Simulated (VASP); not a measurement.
# As (Pm-3m) in VASP: relaxation of cell and atoms with r2SCAN

Aim: the relaxation of cell and atoms of As with r2SCAN.

Program: VASP 6.6.1. These are calculated values, not measurements. Logs are shortened: lines on timing, memory, paths and dates and some standing lists are left out, and cuts for length are marked.

### 1 The cell of the first run

Symmetry: Pm-3m, No. 221, cubic system. The conventional cell has a = 2.782 Å, b = 2.782 Å, c = 2.782 Å, α = 90.00°, β = 90.00°, γ = 90.00°. As (site symmetry m-3m) has 6 As at 2.78 Å within 3.7 Å.

This isn't the form of As at room conditions, which is rhombohedral.

### 2 Relaxation of cell and atoms, r2SCAN

Contents of POSCAR:

```
As
1.0
    2.7824440136      0.0000000000      0.0000000000
    0.0000000000      2.7824440136      0.0000000000
    0.0000000000      0.0000000000      2.7824440136
As
1
Direct
    0.0000000000      0.0000000000      0.0000000000
```

Contents of INCAR.step1:

```
SYSTEM = As
PREC = Accurate ; ENCUT = 550
ISMEAR = 0 ; SIGMA = 0.1
LREAL = .False. ; LASPH = .True.
NELM = 120 ; GGA = PE
ALGO = Normal ; EDIFF = 1E-5
LWAVE = .True. ; LCHARG = .False.
GGA_COMPAT = .False. ; IBRION = 2
ISIF = 3 ; EDIFFG = -0.005
NELMIN = 4 ; NSW = 100
```

Contents of INCAR.step2:

```
SYSTEM = As
PREC = Accurate ; ENCUT = 550
EDIFF = 1E-7 ; ISMEAR = 0
SIGMA = 0.1 ; LREAL = .False.
LASPH = .True. ; NELM = 120
ALGO = Normal ; ISIF = 3
LWAVE = .False. ; LCHARG = .False.
METAGGA = R2SCAN ; LMIXTAU = .True.
IBRION = 2 ; NSW = 80
EDIFFG = -0.01 ; ISTART = 1
GGA_COMPAT = .False. ; NELMIN = 4
```

Contents of KPOINTS:

```
Automatic mesh
0
Gamma
  16 16 16
  0 0 0
```

Potentials or basis: VASP PAW PBE potentials, release 64 (As).

The run is started by

```sh
$ cat potpaw_PBE.64/As/POTCAR > POTCAR
$ cp INCAR.step1 INCAR
$ mpirun -np 1 vasp_std > vasp.out
$ cp INCAR.step2 INCAR
$ mpirun -np 1 vasp_std > vasp.out
```

OUTCAR:

```text
SYSTEM = As
   PREC = Accurate
   ENCUT = 550
   EDIFF = 1E-7
   ISMEAR = 0
   LREAL = .False.
   LASPH = .True.
   NELM = 120
   ISIF = 3
   METAGGA = R2SCAN
   IBRION = 2
   NSW = 80
   EDIFFG = -0.01
   ISTART = 1
   NELMIN = 4

 ion  position               nearest neighbor table
   1  0.000  0.000  0.000-

  LATTYP: Found a simple cubic cell.
 ALAT       =     2.7824440136

  Lattice vectors:

 A1 = (   2.7824440136,   0.0000000000,   0.0000000000)
 A2 = (   0.0000000000,   2.7824440136,   0.0000000000)
 A3 = (   0.0000000000,   0.0000000000,   2.7824440136)

Analysis of symmetry for initial positions (statically):
=====================================================================
 Subroutine PRICEL returns:
 Original cell was already a primitive cell.

 Routine SETGRP: Setting up the symmetry group for a
 simple cubic supercell.

 Subroutine GETGRP returns: Found 48 space group operations
 (whereof 48 operations were pure point group operations)
 out of a pool of 48 trial point group operations.

The static configuration has the point symmetry O_h .

Analysis of symmetry for dynamics (positions and initial velocities):
=====================================================================
 Subroutine PRICEL returns:
 Original cell was already a primitive cell.

 Routine SETGRP: Setting up the symmetry group for a
 simple cubic supercell.

 Subroutine GETGRP returns: Found 48 space group operations
 (whereof 48 operations were pure point group operations)
 out of a pool of 48 trial point group operations.

The dynamic configuration has the point symmetry O_h .

 Subroutine INISYM returns: Found 48 space group operations
 (whereof 48 operations are pure point group operations),
 and found     1 'primitive' translations

----------------------------------------------------------------------------------------

                                     Primitive cell

  volume of cell :      21.5417

  direct lattice vectors                    reciprocal lattice vectors
     2.782444014  0.000000000  0.000000000     0.359396270  0.000000000  0.000000000
     0.000000000  2.782444014  0.000000000     0.000000000  0.359396270  0.000000000
     0.000000000  0.000000000  2.782444014     0.000000000  0.000000000  0.359396270

[... 91 lines left out ...]
   PSTRESS=    0.0 pullay stress
   NELECT =       5.0000    total number of electrons
   NUPDOWN=      -1.0000    fix difference up-down
   EMIN   =  10.00;   EMAX   =-10.00  energy-range for DOS
   EFERMI =   0.00;   METHOD = LEGACY
   ISMEAR =     0;   SIGMA  =   0.10  broadening in eV -4-tet -1-fermi 0-gaus
   EFERMI_NEDOS =   21; number of points for ismear=-14 and -15
   IALGO  =     38    algorithm
   IMIX   =      4    mixing-type and parameters
     AMIX     =   0.40;   BMIX     =  1.00
     AMIX_MAG =   1.60;   BMIX_MAG =  1.00
  volume/ion in A,a.u.               =      21.54       145.37
  Fermi-wavevector in a.u.,A,eV,Ry     =   1.006094  1.901241 13.772149  1.012224
  Thomas-Fermi vector in A             =   2.138814
   LORBIT       =      0    0 simple, 1 ext, 2 COOP (PROOUT), +10 PAW based schemes
   METAGGA = R2SCAN    functional components
   LHFCALC =     F    Hartree Fock is set to
   AEXX    =    0.0000 exact exchange contribution
   IVDW    =     0    specifies the selected vdW correction
   LEPSILON=     F    determine dielectric tensor
   LRPA    =     F    only Hartree local field effects (RPA)
 conjugate gradient relaxation of ions
 non-spin polarized calculation
 Gauss-broadening in eV      SIGMA  =   0.10
  energy-cutoff  :      550.00
  volume of cell :       21.54
 maximum number of plane-waves:       655
 NGX is ok and might be reduce to    24

--------------------------------------- Ionic step        1  -------------------------------------------

 number of electron       4.9999999 magnetization

 Free energy of the ion-electron system (eV)
  ---------------------------------------------------
  ext. energy  EPLUGINS =         0.00000000
  ---------------------------------------------------
  free energy    TOTEN  =       -14.51586526 eV

  energy without entropy =      -14.51423058  energy(sigma->0) =      -14.51504792

------------------------ aborting loop because EDIFF is reached ----------------------------------------

  FORCE on cell =-STRESS in cart. coord.  units (eV):
  Direction    XX          YY          ZZ          XY          YZ          ZX
  --------------------------------------------------------------------------------------
  -------------------------------------------------------------------------------------
  Total       -0.8418749     -0.8418749     -0.8418749     -0.0000000     -0.0000000      0.0000000
  in kB      -62.6150635    -62.6150635    -62.6150635     -0.0000000     -0.0000000      0.0000000
  external PRESSURE =     -62.6150635 kB  Pullay stress =       0.0000000 kB
[... 57 lines left out ...]
--------------------------------------- Ionic step        3  -------------------------------------------

 number of electron       5.0000001 magnetization

 Free energy of the ion-electron system (eV)
  ---------------------------------------------------
  ext. energy  EPLUGINS =         0.00000000
  ---------------------------------------------------
  free energy    TOTEN  =       -14.55324643 eV

  energy without entropy =      -14.55214744  energy(sigma->0) =      -14.55269694

 E-fermi :   5.7941     XC(G=0): -10.9195

 val. band max:        5.7509852856   @ k =   0.1875   0.1875   0.1250
 cond. band min:       5.8028075293   @ k =   0.3125   0.3125   0.3125
 fundamental gap:      0.0518222437
 Fermi energy:         5.7940953402

 k-point     1 :       0.0000    0.0000    0.0000
  band No.  band energies     occupation
      1      -9.8998      2.00000
      2      10.1259      0.00000
      3      10.1259      0.00000
      4      10.1259      0.00000
      5      14.6831      0.00000
      6      14.6831      0.00000
[... 199 lines left out ...]
 k-point    24 :       0.5000    0.1250    0.0000
  band No.  band energies     occupation
      1      -6.2985      2.00000
      2      -1.1824      2.00000
      3       9.9161      0.00000
      4      12.8017      0.00000
      5      16.7942      0.00000
      6      18.9437      0.00000

 [... further k-points ...]

------------------------ aborting loop because EDIFF is reached ----------------------------------------

  FORCE on cell =-STRESS in cart. coord.  units (eV):
  Direction    XX          YY          ZZ          XY          YZ          ZX
  --------------------------------------------------------------------------------------
  -------------------------------------------------------------------------------------
  Total        0.0015294      0.0015294      0.0015294     -0.0000000      0.0000000     -0.0000000
  in kB        0.1238822      0.1238822      0.1238822     -0.0000000      0.0000000     -0.0000000
  external PRESSURE =       0.1238822 kB  Pullay stress =       0.0000000 kB
[... 16 lines left out ...]
  FREE ENERGIE OF THE ION-ELECTRON SYSTEM (eV)
  ---------------------------------------------------
  free  energy   TOTEN  =       -14.5532464337 eV

  energy  without entropy=      -14.5521474414  energy(sigma->0) =      -14.55269694

 reached required accuracy - stopping structural energy minimisation
```

OUTCAR.step1:

```text
SYSTEM = As
   PREC = Accurate
   ENCUT = 550
   ISMEAR = 0
   LREAL = .False.
   LASPH = .True.
   NELM = 120
   GGA = PE
   EDIFF = 1E-5
   IBRION = 2
[... 501 lines left out ...]
  -------------------------------------------------------------------------------------
  Total        0.0012914      0.0012914      0.0012914      0.0000000     -0.0000000      0.0000000
  in kB        0.1017190      0.1017190      0.1017190      0.0000000     -0.0000000      0.0000000
  external PRESSURE =       0.1017190 kB  Pullay stress =       0.0000000 kB
[... 16 lines left out ...]
  FREE ENERGIE OF THE ION-ELECTRON SYSTEM (eV)
  ---------------------------------------------------
  free  energy   TOTEN  =        -4.5591636276 eV

  energy  without entropy=       -4.5578595281  energy(sigma->0) =       -4.55851158

 reached required accuracy - stopping structural energy minimisation
```

OSZICAR.step1:

```text
N       E                     dE             d eps       ncg     rms          rms(c)
DAV:   1     0.492329369989E+01    0.49233E+01   -0.21442E+03  1980   0.660E+02
DAV:   2    -0.436576221445E+01   -0.92891E+01   -0.88289E+01  2790   0.704E+01
[... 13 lines left out ...]
   2 F= -.45568050E+01 E0= -.45562419E+01  d E =-.133997E-01
       N       E                     dE             d eps       ncg     rms          rms(c)
DAV:   1    -0.456227404217E+01   -0.54699E-02   -0.10078E-01  2058   0.198E+00    0.270E-01
DAV:   2    -0.456014864448E+01    0.21254E-02   -0.15846E-03  2178   0.340E-01    0.148E-01
DAV:   3    -0.455916306441E+01    0.98558E-03   -0.22460E-03  2052   0.289E-01    0.351E-02
DAV:   4    -0.455916362763E+01   -0.56321E-06   -0.64625E-06  1872   0.310E-02
   3 F= -.45591636E+01 E0= -.45585116E+01  d E =-.157583E-01
```

Run time: 3 min. Hardware: 1 thread of Intel Xeon 8481C, shared host; peak memory 0.16 GiB.

What came out:

| Quantity | Value |
| --- | --- |
| Free energy | -14.5532 eV |
| Relaxed volume | 19.78 Å³/atom |
| Relaxed cell | a = 2.704 Å, b = 2.704 Å, c = 2.704 Å, α = 90.00°, β = 90.00°, γ = 90.00° |
| Space group after relaxing (to 0.1 Å) | Pm-3m (No. 221) |
| Energy gained by relaxing | 37.4 meV/atom |
| Ionic steps | 3 |
| Pressure after relaxing | 0.0 GPa |
| Band gap on the k mesh | zero (an odd number of electrons rules out a gap without spin polarisation) |

The path:
```csv
step,energy change (eV),largest force (eV/Å),pressure (GPa),volume (Å³)
1,0.0000,0.0000,-6.26,21.54
2,-0.0286,0.0000,3.84,19.02
3,-0.0374,0.0000,0.01,19.78
```

Final structure:
```xyz
1
Lattice="2.7044 0.0000 0.0000 0.0000 2.7044 0.0000 0.0000 0.0000 2.7044" Properties=species:S:1:pos:R:3 pbc="T T T"
As    0.0000    0.0000    0.0000
```

Caveat: the PAW data sets were made with another functional, which shifts forces and pressure a little; an odd number of electrons without spin polarisation forces a metal; a magnetic or distorted state may lie lower.

The gap in the log of VASP goes by the Fermi energy; the results here count the filled bands.